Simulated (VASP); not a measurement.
# Ni (Fm-3m) in VASP: further runs

Ni is run at these levels: PBEsol; tasks: single point, relaxation of cell and atoms.

Program: VASP 6.6.1. These are calculated values, not measurements. Logs are shortened: lines on timing, memory, paths and dates and some standing lists are left out, and cuts for length are marked.

### 1 The cell of the first run

Symmetry: Fm-3m, No. 225, cubic system. Conventional cell: a = 3.467 Å, b = 3.467 Å, c = 3.467 Å, α = 90.00°, β = 90.00°, γ = 90.00°. Within 3.2 Å of Ni (site symmetry m-3m) lie 12 Ni at 2.45 Å.

### 2 Single point, PBEsol, collinear spin, ferromagnetic start

Input file INCAR:

```
  ALGO = Normal
  EDIFF = 1E-6
  ENCUT = 600
  GGA = PS
  GGA_COMPAT = F
  ISIF = 2
  ISMEAR = -1
  ISPIN = 2
  LASPH = T
  LCHARG = F
  LMAXMIX = 4
  LORBIT = 11
  LREAL = F
  LWAVE = F
  MAGMOM = 1
  NBANDS = 15
  NELM = 200
  PREC = Accurate
  SIGMA = 0.1
```

Input file KPOINTS:

```
k-points
0
Gamma
  10 10 10
```

Input file POSCAR:

```
Ni
1.0
    0.0000000000      1.7334634896      1.7334634896
    1.7334634896      0.0000000000      1.7334634896
    1.7334634896      1.7334634896      0.0000000000
Ni
1
Direct
    0.0000000000      0.0000000000      0.0000000000
```

Potentials or basis: VASP PAW PBE potentials, release 64 (Ni).

Run with:

```console
cat potpaw_PBE.64/Ni/POTCAR > POTCAR
mpirun -np 1 vasp_std > vasp.out
```

OUTCAR:

```text
EDIFF = 1E-6
   ENCUT = 600
   GGA = PS
   ISIF = 2
   ISMEAR = -1
   ISPIN = 2
   LASPH = T
   LORBIT = 11
   LREAL = F
   NELM = 200
   PREC = Accurate

 ion  position               nearest neighbor table
   1  0.000  0.000  0.000-

  LATTYP: Found a face centered cubic cell.
 ALAT       =     3.4669269792

  Lattice vectors:

 A1 = (   0.0000000000,   1.7334634896,   1.7334634896)
 A2 = (   1.7334634896,   0.0000000000,   1.7334634896)
 A3 = (   1.7334634896,   1.7334634896,   0.0000000000)

Analysis of symmetry for initial positions (statically):
=====================================================================
 Subroutine PRICEL returns:
 Original cell was already a primitive cell.

 Routine SETGRP: Setting up the symmetry group for a
 face centered cubic supercell.

 Subroutine GETGRP returns: Found 48 space group operations
 (whereof 48 operations were pure point group operations)
 out of a pool of 48 trial point group operations.

The static configuration has the point symmetry O_h .

Analysis of symmetry for dynamics (positions and initial velocities):
=====================================================================
 Subroutine PRICEL returns:
 Original cell was already a primitive cell.

 Routine SETGRP: Setting up the symmetry group for a
 face centered cubic supercell.

 Subroutine GETGRP returns: Found 48 space group operations
 (whereof 48 operations were pure point group operations)
 out of a pool of 48 trial point group operations.

The dynamic configuration has the point symmetry O_h .

Analysis of structural, dynamic, and magnetic symmetry:
=====================================================================
 Subroutine PRICEL returns:
 Original cell was already a primitive cell.

 Routine SETGRP: Setting up the symmetry group for a
 face centered cubic supercell.

 Subroutine GETGRP returns: Found 48 space group operations
 (whereof 48 operations were pure point group operations)
 out of a pool of 48 trial point group operations.

The overall configuration has the point symmetry O_h .

 Subroutine INISYM returns: Found 48 space group operations
 (whereof 48 operations are pure point group operations),
 and found     1 'primitive' translations

----------------------------------------------------------------------------------------

                                     Primitive cell

  volume of cell :      10.4178

  direct lattice vectors                    reciprocal lattice vectors
     0.000000000  1.733463490  1.733463490    -0.288439879  0.288439879  0.288439879
     1.733463490  0.000000000  1.733463490     0.288439879 -0.288439879  0.288439879
     1.733463490  1.733463490  0.000000000     0.288439879  0.288439879 -0.288439879

  length of vectors
     2.451487577  2.451487577  2.451487577     0.499592526  0.499592526  0.499592526

  position of ions in fractional coordinates (direct lattice)
     0.000000000  0.000000000  0.000000000

  ion indices of the primitive-cell ions
   primitive index   ion index
                 1           1

----------------------------------------------------------------------------------------

 KPOINTS: k-points

Automatic generation of k-mesh.
 Grid dimensions read from file:
 generate k-points for:   10   10   10

 Generating k-lattice:

  Cartesian coordinates                     Fractional coordinates (reciprocal lattice)
    -0.028843988  0.028843988  0.028843988     0.100000000  0.000000000  0.000000000
     0.028843988 -0.028843988  0.028843988     0.000000000  0.100000000  0.000000000
     0.028843988  0.028843988 -0.028843988     0.000000000  0.000000000  0.100000000

  Length of vectors
     0.049959253  0.049959253  0.049959253

  Shift w.r.t. Gamma in fractional coordinates (k-lattice)
     0.000000000  0.000000000  0.000000000

 Subroutine IBZKPT returns following result:
 ===========================================

 Found     47 irreducible k-points:

 Following reciprocal coordinates:
            Coordinates               Weight
  0.000000  0.000000  0.000000      1.000000
  0.100000  0.000000  0.000000      8.000000
  0.200000  0.000000  0.000000      8.000000
  0.300000  0.000000  0.000000      8.000000
  0.400000  0.000000  0.000000      8.000000
  0.500000  0.000000  0.000000      4.000000
[... 16 lines left out ...]
  0.300000  0.300000  0.000000      6.000000
  0.400000  0.300000  0.000000     24.000000
 [... further k-points ...]
   k-points           NKPTS =     47   k-points in BZ     NKDIM =     47   number of bands    NBANDS=     15
   number of dos      NEDOS =    301   number of ions     NIONS =      1
   total plane-waves  NPLWV =   8000
   dimension x,y,z NGX =    20 NGY =   20 NGZ =   20
   dimension x,y,z NGXF=    40 NGYF=   40 NGZF=   40
   ions per type =               1
   NGX,Y,Z   is equivalent  to a cutoff of  13.56, 13.56, 13.56 a.u.
   NGXF,Y,Z  is equivalent  to a cutoff of  27.13, 27.13, 27.13 a.u.
 SYSTEM =  unknown system
   PREC   = accura    normal or accurate (medium, high low for compatibility)
   ISTART =      0    job   : 0-new  1-cont  2-samecut
   ICHARG =      2    charge: 1-file 2-atom 10-const
   ISPIN  =      2    spin polarized calculation?
   LNONCOLLINEAR =      F non collinear calculations
   LSORBIT =      F    spin-orbit coupling
   LASPH  =      T    aspherical Exc in radial PAW
   ENCUT  =  600.0 eV  44.10 Ry    6.64 a.u.   4.90  4.90  4.90*2*pi/ulx,y,z
   NELM   =    200;   NELMIN=  2; NELMDL= -5     # of ELM steps
   EDIFF  = 0.1E-05   stopping-criterion for ELM
   LREAL  =      F    real-space projection
   EDIFFG = 0.1E-04   stopping-criterion for IOM
   NSW    =      0    number of steps for IOM
   IBRION =     -1    ionic relax: 0-MD 1-quasi-New 2-CG
   NFREE  =      0    steps in history (QN), initial steepest desc. (CG)
   ISIF   =      2    stress and relaxation
   ISYM   =      2    0-nonsym 1-usesym 2-fastsym
   POTIM  = 0.5000    time-step for ionic-motion
   TEBEG  =    0.0;   TEEND  =   0.0 temperature during run
   PSTRESS=    0.0 pullay stress
   NELECT =      10.0000    total number of electrons
   NUPDOWN=      -1.0000    fix difference up-down
   EMIN   =  10.00;   EMAX   =-10.00  energy-range for DOS
   EFERMI =   0.00;   METHOD = LEGACY
   ISMEAR =    -1;   SIGMA  =   0.10  broadening in eV -4-tet -1-fermi 0-gaus
   EFERMI_NEDOS =   21; number of points for ismear=-14 and -15
   IALGO  =     38    algorithm
   IMIX   =      4    mixing-type and parameters
     AMIX     =   0.40;   BMIX     =  1.00
     AMIX_MAG =   1.60;   BMIX_MAG =  1.00
  volume/ion in A,a.u.               =      10.42        70.30
  Fermi-wavevector in a.u.,A,eV,Ry     =   1.614917  3.051750 35.483396  2.607956
  Thomas-Fermi vector in A             =   2.709748
   LORBIT       =     11    0 simple, 1 ext, 2 COOP (PROOUT), +10 PAW based schemes
   GGA     = PS    functional components
   LHFCALC =     F    Hartree Fock is set to
   AEXX    =    0.0000 exact exchange contribution
   IVDW    =     0    specifies the selected vdW correction
   LEPSILON=     F    determine dielectric tensor
   LRPA    =     F    only Hartree local field effects (RPA)
 spin polarized calculation
  energy-cutoff  :      600.00
  volume of cell :       10.42
 maximum number of plane-waves:       360
   NGX =  9   NGY =  9   NGZ =  9

 number of electron      10.0000000 magnetization       1.0000000

 number of electron       9.9999996 magnetization       0.6695334

 Free energy of the ion-electron system (eV)
  ---------------------------------------------------
  ext. energy  EPLUGINS =         0.00000000
  ---------------------------------------------------
  free energy    TOTEN  =        -6.16187009 eV

  energy without entropy =       -6.11060355  energy(sigma->0) =       -6.13623682

 E-fermi :   9.8128     XC(G=0): -13.6957

 val. band max:        9.8061853587   @ k =  -0.4000   0.2000   0.0000
 cond. band min:       9.8201898742   @ k =   0.5000   0.3000   0.1000
 fundamental gap:      0.0140045154
 Fermi energy:         9.8127888963

 spin component 1

 k-point     1 :       0.0000    0.0000    0.0000
  band No.  band energies     occupation
      1       0.4404      1.00000
      2       7.2546      1.00000
      3       7.2546      1.00000
      4       7.2546      1.00000
      5       8.4874      1.00000
      6       8.4874      1.00000
      7      33.8754      0.00000
      8      38.0508      0.00000
      9      38.0508      0.00000
     10      38.0508      0.00000
     11      41.1173      0.00000
     12      41.1173      0.00000
     13      41.1173      0.00000
     14      44.0457      0.00000
     15      50.7993      0.00000

 k-point     2 :       0.1000    0.0000    0.0000
  band No.  band energies     occupation
      1       0.8417      1.00000
      2       7.1508      1.00000
      3       7.3419      1.00000
      4       7.3419      1.00000
      5       8.4529      1.00000
      6       8.4529      1.00000
      7      32.2331      0.00000
      8      35.3012      0.00000
      9      37.3114      0.00000
     10      37.3114      0.00000
     11      42.2404      0.00000
     12      42.2404      0.00000
     13      42.2433      0.00000
     14      47.4940      0.00000
     15      48.1089      0.00000
[... 365 lines left out ...]
      3       8.0842      1.00000
      4       8.4825      1.00000
      5       8.4825      1.00000
      6       8.9786      0.99976
      7      27.6785      0.00000
      8      28.0553      0.00000
      9      28.0553      0.00000
     10      30.7249      0.00000
     11      35.0643      0.00000
     12      51.9568      0.00000
     13      51.9568      0.00000
     14      54.1623      0.00000
     15      54.8727      0.00000

 k-point    24 :       0.4000    0.3000    0.0000
  band No.  band energies     occupation
      1       4.8945      1.00000
      2       5.8010      1.00000
      3       7.9914      1.00000
      4       8.6024      0.99999
      5       9.1857      0.99811
      6       9.8395      0.43350
      7      24.1231      0.00000
      8      25.2663      0.00000
      9      27.1367      0.00000
     10      31.5757      0.00000
     11      36.2256      0.00000
     12      51.0441      0.00000
     13      51.5719      0.00000
     14      55.1586      0.00000
     15      57.0966      0.00000

 [... further k-points ...]

 spin component 2

 k-point     1 :       0.0000    0.0000    0.0000
  band No.  band energies     occupation
      1       0.4466      1.00000
      2       8.0099      1.00000
      3       8.0099      1.00000
      4       8.0099      1.00000
      5       9.1508      0.99867
      6       9.1508      0.99867
      7      33.7783      0.00000
      8      38.0680      0.00000
      9      38.0680      0.00000
     10      38.0680      0.00000
     11      41.2603      0.00000
     12      41.2603      0.00000
     13      41.2603      0.00000
     14      43.9662      0.00000
     15      51.0214      0.00000

 k-point     2 :       0.1000    0.0000    0.0000
  band No.  band energies     occupation
      1       0.8486      1.00000
      2       7.8926      1.00000
      3       8.0998      1.00000
      4       8.0998      1.00000
      5       9.1147      0.99907
      6       9.1147      0.99907
      7      32.2689      0.00000
      8      35.2678      0.00000
      9      37.3797      0.00000
     10      37.3797      0.00000
     11      42.2487      0.00000
     12      42.3184      0.00000
     13      42.3184      0.00000
     14      47.4944      0.00000
     15      48.3058      0.00000
[... 365 lines left out ...]
      3       8.5359      1.00000
      4       9.2904      0.99464
      5       9.2904      0.99464
      6       9.6606      0.82083
      7      27.7837      0.00000
      8      28.1555      0.00000
      9      28.1555      0.00000
     10      30.8867      0.00000
     11      35.2486      0.00000
     12      51.9251      0.00000
     13      51.9251      0.00000
     14      54.1577      0.00000
     15      54.5352      0.00000

 k-point    24 :       0.4000    0.3000    0.0000
  band No.  band energies     occupation
      1       5.1544      1.00000
      2       6.4395      1.00000
      3       8.5424      1.00000
      4       9.3545      0.98988
      5       9.9417      0.21592
      6      10.4019      0.00276
      7      24.2633      0.00000
      8      25.4204      0.00000
      9      27.2236      0.00000
     10      31.7265      0.00000
     11      36.3775      0.00000
     12      51.0689      0.00000
     13      51.5904      0.00000
     14      56.2931      0.00000
     15      57.5741      0.00000

 [... further k-points ...]

------------------------ aborting loop because EDIFF is reached ----------------------------------------

  FORCE on cell =-STRESS in cart. coord.  units (eV):
  Direction    XX          YY          ZZ          XY          YZ          ZX
  --------------------------------------------------------------------------------------
  -------------------------------------------------------------------------------------
  Total       -0.0143070     -0.0143070     -0.0143070     -0.0000000      0.0000000      0.0000000
  in kB       -2.2003116     -2.2003116     -2.2003116     -0.0000000      0.0000000      0.0000000
  external PRESSURE =      -2.2003116 kB  Pullay stress =       0.0000000 kB

 VOLUME and BASIS-vectors are now :
 -----------------------------------------------------------------------------
  energy-cutoff  :      600.00
  volume of cell :       10.42
      direct lattice vectors                 reciprocal lattice vectors
     0.000000000  1.733463490  1.733463490    -0.288439879  0.288439879  0.288439879
     1.733463490  0.000000000  1.733463490     0.288439879 -0.288439879  0.288439879
     1.733463490  1.733463490  0.000000000     0.288439879  0.288439879 -0.288439879

 POSITION                                       TOTAL-FORCE (eV/Angst)
 -----------------------------------------------------------------------------------
      0.00000      0.00000      0.00000         0.000000      0.000000      0.000000
 -----------------------------------------------------------------------------------
    total drift:                                0.000000     -0.000000      0.000000

  FREE ENERGIE OF THE ION-ELECTRON SYSTEM (eV)
  ---------------------------------------------------
  free  energy   TOTEN  =        -6.1618700921 eV

  energy  without entropy=       -6.1106035454  energy(sigma->0) =       -6.13623682

 total charge

# of ion       s       p       d       tot
------------------------------------------
    1        0.521   0.544   8.329   9.394

 magnetization (x)

# of ion       s       p       d       tot
------------------------------------------
    1       -0.004  -0.021   0.700   0.674
```

Run time: 25 s. Hardware: 1 thread of Intel Xeon (Emerald Rapids), shared host; peak memory 0.14 GiB.

What came out:

* Free energy: -6.1619 eV
* Pressure: -0.2 GPa
* Net moment: 0.67 μB per cell
* Site moments: Ni +0.67 μB
* Valence electrons inside the program's atomic spheres: Ni 9.39

Caveat: the PAW data sets were made with another functional, which shifts forces and pressure a little.

(Continued in part 2 of 3.)
